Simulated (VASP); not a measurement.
# CuO in VASP: single point with PBE

Aim: the single point of CuO with PBE.

All numbers are computed with VASP 6.6.1; they aren't measurements. Logs are shortened: lines on timing, memory, paths and dates and some standing lists are left out, and cuts for length are marked.

### Step 1. The cell of the first run

The cell holds a cluster in a box, 2 atoms: a = 9.000 Å, b = 9.350 Å, c = 11.420 Å, α = 90.00°, β = 90.00°, γ = 90.00°.

### Step 2. Single point, PBE, collinear spin

Contents of INCAR:

```
SYSTEM = CuO
  PREC = Accurate
  ENCUT = 520
  EDIFF = 1E-6
  ISMEAR = -1
  SIGMA = 0.05
  LREAL = .FALSE.
  LASPH = .TRUE.
  NELM = 200
  ALGO = Normal
  ISIF = 2
  LWAVE = .FALSE.
  LCHARG = .FALSE.
  ISPIN = 2
  MAGMOM = 1 0
  LORBIT = 11
  LMAXMIX = 4
  GGA = PE
  NBANDS = 20
  GGA_COMPAT = .FALSE.
```

Contents of KPOINTS:

```
regular mesh
0
G
  1 1 1
  0 0 0
```

Contents of POSCAR:

```
CuO
1.0
    9.0000000000      0.0000000000      0.0000000000
    0.0000000000      9.3500000000      0.0000000000
    0.0000000000      0.0000000000     11.4200000000
Cu O
1 1
Direct
    0.5000000000      0.5000000000      0.4246940000
    0.5000000000      0.5000000000      0.5753060000
```

Potentials or basis: VASP PAW PBE potentials, release 64 (Cu, O).

On the command line:

```
$ cat potpaw_PBE.64/Cu/POTCAR potpaw_PBE.64/O/POTCAR > POTCAR
$ mpirun -np 1 vasp_gam > vasp.out
```

OUTCAR:

```text
SYSTEM = CuO
   PREC = Accurate
   ENCUT = 520
   EDIFF = 1E-6
   ISMEAR = -1
   LREAL = .FALSE.
   LASPH = .TRUE.
   NELM = 200
   ISIF = 2
   ISPIN = 2
   LORBIT = 11
   GGA = PE

 ion  position               nearest neighbor table
   1  0.500  0.500  0.425-   2 1.72
   2  0.500  0.500  0.575-   1 1.72

  LATTYP: Found a simple orthorhombic cell.
 ALAT       =     9.0000000000
 B/A-ratio  =     1.0388888889
 C/A-ratio  =     1.2688888889

  Lattice vectors:

 A1 = (   9.0000000000,   0.0000000000,   0.0000000000)
 A2 = (   0.0000000000,   9.3500000000,   0.0000000000)
 A3 = (   0.0000000000,   0.0000000000,  11.4200000000)

Analysis of symmetry for initial positions (statically):
=====================================================================
 Subroutine PRICEL returns:
 Original cell was already a primitive cell.

 Routine SETGRP: Setting up the symmetry group for a
 simple orthorhombic supercell.

 Subroutine GETGRP returns: Found  4 space group operations
 (whereof  4 operations were pure point group operations)
 out of a pool of  8 trial point group operations.

The static configuration has the point symmetry C_2v.

Analysis of symmetry for dynamics (positions and initial velocities):
=====================================================================
 Subroutine PRICEL returns:
 Original cell was already a primitive cell.

 Routine SETGRP: Setting up the symmetry group for a
 simple orthorhombic supercell.

 Subroutine GETGRP returns: Found  4 space group operations
 (whereof  4 operations were pure point group operations)
 out of a pool of  8 trial point group operations.

The dynamic configuration has the point symmetry C_2v.

Analysis of structural, dynamic, and magnetic symmetry:
=====================================================================
 Subroutine PRICEL returns:
 Original cell was already a primitive cell.

 Routine SETGRP: Setting up the symmetry group for a
 simple orthorhombic supercell.

 Subroutine GETGRP returns: Found  4 space group operations
 (whereof  4 operations were pure point group operations)
 out of a pool of  8 trial point group operations.

The overall configuration has the point symmetry C_2v.

 Subroutine INISYM returns: Found  4 space group operations
 (whereof  4 operations are pure point group operations),
 and found     1 'primitive' translations

----------------------------------------------------------------------------------------

                                     Primitive cell

  volume of cell :     960.9930

  direct lattice vectors                    reciprocal lattice vectors
     9.000000000  0.000000000  0.000000000     0.111111111  0.000000000  0.000000000
     0.000000000  9.350000000  0.000000000     0.000000000  0.106951872  0.000000000
     0.000000000  0.000000000 11.420000000     0.000000000  0.000000000  0.087565674

  length of vectors
     9.000000000  9.350000000 11.420000000     0.111111111  0.106951872  0.087565674

  position of ions in fractional coordinates (direct lattice)
     0.500000000  0.500000000  0.424694000
     0.500000000  0.500000000  0.575306000

  ion indices of the primitive-cell ions
   primitive index   ion index
                 1           1
                 2           2

----------------------------------------------------------------------------------------

 KPOINTS: regular mesh

Automatic generation of k-mesh.
 Grid dimensions read from file:
 generate k-points for:    1    1    1

 Generating k-lattice:

  Cartesian coordinates                     Fractional coordinates (reciprocal lattice)
     0.111111111  0.000000000  0.000000000     1.000000000  0.000000000  0.000000000
     0.000000000  0.106951872  0.000000000     0.000000000  1.000000000  0.000000000
     0.000000000  0.000000000  0.087565674     0.000000000  0.000000000  1.000000000

  Length of vectors
     0.111111111  0.106951872  0.087565674

  Shift w.r.t. Gamma in fractional coordinates (k-lattice)
     0.000000000  0.000000000  0.000000000

 Subroutine IBZKPT returns following result:
 ===========================================

 Found      1 irreducible k-points:

 Following reciprocal coordinates:
            Coordinates               Weight
  0.000000  0.000000  0.000000      1.000000
   k-points           NKPTS =      1   k-points in BZ     NKDIM =      1   number of bands    NBANDS=     20
   number of dos      NEDOS =    301   number of ions     NIONS =      2
   total plane-waves  NPLWV = 441000
   dimension x,y,z NGX =    70 NGY =   70 NGZ =   90
   dimension x,y,z NGXF=   140 NGYF=  140 NGZF=  180
   ions per type =               1   1
   NGX,Y,Z   is equivalent  to a cutoff of  12.93, 12.45, 13.10 a.u.
   NGXF,Y,Z  is equivalent  to a cutoff of  25.86, 24.89, 26.20 a.u.
 SYSTEM =  CuO
   PREC   = accura    normal or accurate (medium, high low for compatibility)
   ISTART =      0    job   : 0-new  1-cont  2-samecut
   ICHARG =      2    charge: 1-file 2-atom 10-const
   ISPIN  =      2    spin polarized calculation?
   LNONCOLLINEAR =      F non collinear calculations
   LSORBIT =      F    spin-orbit coupling
   LASPH  =      T    aspherical Exc in radial PAW
   ENCUT  =  520.0 eV  38.22 Ry    6.18 a.u.  16.73 17.38 21.23*2*pi/ulx,y,z
   NELM   =    200;   NELMIN=  2; NELMDL= -5     # of ELM steps
   EDIFF  = 0.1E-05   stopping-criterion for ELM
   LREAL  =      F    real-space projection
   EDIFFG = 0.1E-04   stopping-criterion for IOM
   NSW    =      0    number of steps for IOM
   IBRION =     -1    ionic relax: 0-MD 1-quasi-New 2-CG
   NFREE  =      0    steps in history (QN), initial steepest desc. (CG)
   ISIF   =      2    stress and relaxation
   ISYM   =      2    0-nonsym 1-usesym 2-fastsym
   POTIM  = 0.5000    time-step for ionic-motion
   TEBEG  =    0.0;   TEEND  =   0.0 temperature during run
   PSTRESS=    0.0 pullay stress
   NELECT =      17.0000    total number of electrons
   NUPDOWN=      -1.0000    fix difference up-down
   EMIN   =  10.00;   EMAX   =-10.00  energy-range for DOS
   EFERMI =   0.00;   METHOD = LEGACY
   ISMEAR =    -1;   SIGMA  =   0.05  broadening in eV -4-tet -1-fermi 0-gaus
   EFERMI_NEDOS =   21; number of points for ismear=-14 and -15
   IALGO  =     38    algorithm
   IMIX   =      4    mixing-type and parameters
     AMIX     =   0.40;   BMIX     =  1.00
     AMIX_MAG =   1.60;   BMIX_MAG =  1.00
  volume/ion in A,a.u.               =     480.50      3242.55
  Fermi-wavevector in a.u.,A,eV,Ry     =   0.426564  0.806089  2.475675  0.181957
  Thomas-Fermi vector in A             =   1.392663
   LORBIT       =     11    0 simple, 1 ext, 2 COOP (PROOUT), +10 PAW based schemes
   GGA     = PE    functional components
   LHFCALC =     F    Hartree Fock is set to
   AEXX    =    0.0000 exact exchange contribution
   IVDW    =     0    specifies the selected vdW correction
   LEPSILON=     F    determine dielectric tensor
   LRPA    =     F    only Hartree local field effects (RPA)
 spin polarized calculation
  energy-cutoff  :      520.00
  volume of cell :      960.99
 maximum number of plane-waves:     12933
 NGX is ok and might be reduce to    70

 number of electron      17.0000008 magnetization       0.9999892

 Free energy of the ion-electron system (eV)
  ---------------------------------------------------
  ext. energy  EPLUGINS =         0.00000000
  ---------------------------------------------------
  free energy    TOTEN  =        -5.62077262 eV

  energy without entropy =       -5.61162624  energy(sigma->0) =       -5.61619943

 E-fermi :  -5.0327     XC(G=0):  -0.9178

 val. band max:       -5.2317492239   @ k =   0.0000   0.0000   0.0000
 cond. band min:      -4.8336311613   @ k =   0.0000   0.0000   0.0000
 fundamental gap:      0.3981180626
 Fermi energy:        -5.0326838213

 spin component 1

 k-point     1 :       0.0000    0.0000    0.0000
  band No.  band energies     occupation
      1     -22.3305      1.00000
      2      -9.0764      1.00000
      3      -8.8471      1.00000
      4      -7.9722      1.00000
      5      -7.0221      1.00000
      6      -7.0119      1.00000
[... 12 lines left out ...]
     19       2.1364      0.00000
     20       2.3450      0.00000
 Fermi energy:        -5.0326838213

 spin component 2

 k-point     1 :       0.0000    0.0000    0.0000
  band No.  band energies     occupation
      1     -21.0286      1.00000
      2      -8.6614      1.00000
      3      -7.7235      1.00000
      4      -7.6547      1.00000
      5      -6.8753      1.00000
      6      -6.8679      1.00000
[... 12 lines left out ...]
     19       2.1057      0.00000
     20       2.3799      0.00000

------------------------ aborting loop because EDIFF is reached ----------------------------------------

  FORCE on cell =-STRESS in cart. coord.  units (eV):
  Direction    XX          YY          ZZ          XY          YZ          ZX
  --------------------------------------------------------------------------------------
  -------------------------------------------------------------------------------------
  Total       -0.0032067     -0.0136968     -0.7294797      0.0000000      0.0000000      0.0000000
  in kB       -0.0053462     -0.0228354     -1.2161961      0.0000000      0.0000000      0.0000000
  external PRESSURE =      -0.4147926 kB  Pullay stress =       0.0000000 kB

 VOLUME and BASIS-vectors are now :
 -----------------------------------------------------------------------------
  energy-cutoff  :      520.00
  volume of cell :      960.99
      direct lattice vectors                 reciprocal lattice vectors
     9.000000000  0.000000000  0.000000000     0.111111111  0.000000000  0.000000000
     0.000000000  9.350000000  0.000000000     0.000000000  0.106951872  0.000000000
     0.000000000  0.000000000 11.420000000     0.000000000  0.000000000  0.087565674

 POSITION                                       TOTAL-FORCE (eV/Angst)
 -----------------------------------------------------------------------------------
      4.50000      4.67500      4.85001         0.000000      0.000000      0.360072
      4.50000      4.67500      6.56999         0.000000      0.000000     -0.360072
 -----------------------------------------------------------------------------------
    total drift:                                0.000000      0.000000      0.000423

  FREE ENERGIE OF THE ION-ELECTRON SYSTEM (eV)
  ---------------------------------------------------
  free  energy   TOTEN  =        -5.6207726190 eV

  energy  without entropy=       -5.6116262375  energy(sigma->0) =       -5.61619943

 total charge

# of ion       s       p       d       tot
------------------------------------------
    1        0.485   0.161   9.226   9.871
    2        1.599   3.174   0.000   4.773
--------------------------------------------------
tot          2.084   3.335   9.226  14.644

 magnetization (x)

# of ion       s       p       d       tot
------------------------------------------
    1       -0.031   0.012   0.224   0.205
    2        0.007   0.632   0.000   0.639
--------------------------------------------------
tot         -0.024   0.644   0.224   0.844
```

Run time: 3.4 min. Hardware: 1 thread of Intel Xeon 8481C, shared host; peak memory 1.2 GiB.

Results:

```
Free energy                                           : -5.6208 eV
Largest force                                         : 0.360 eV/Å
Gap between the frontier levels                       : 0.40 eV
Net moment                                            : 1.00 μB per cell
Site moments                                          : Cu +0.20; O +0.64 μB
Valence electrons inside the program's atomic spheres : Cu 9.87; O 4.77
```

Forces in eV/Å, atoms in the order of the input:
```
Cu   0.000  0.000  0.360
O    0.000  0.000 -0.360
```

Caveat: semilocal functionals underestimate gaps, and a narrow one can read as zero.
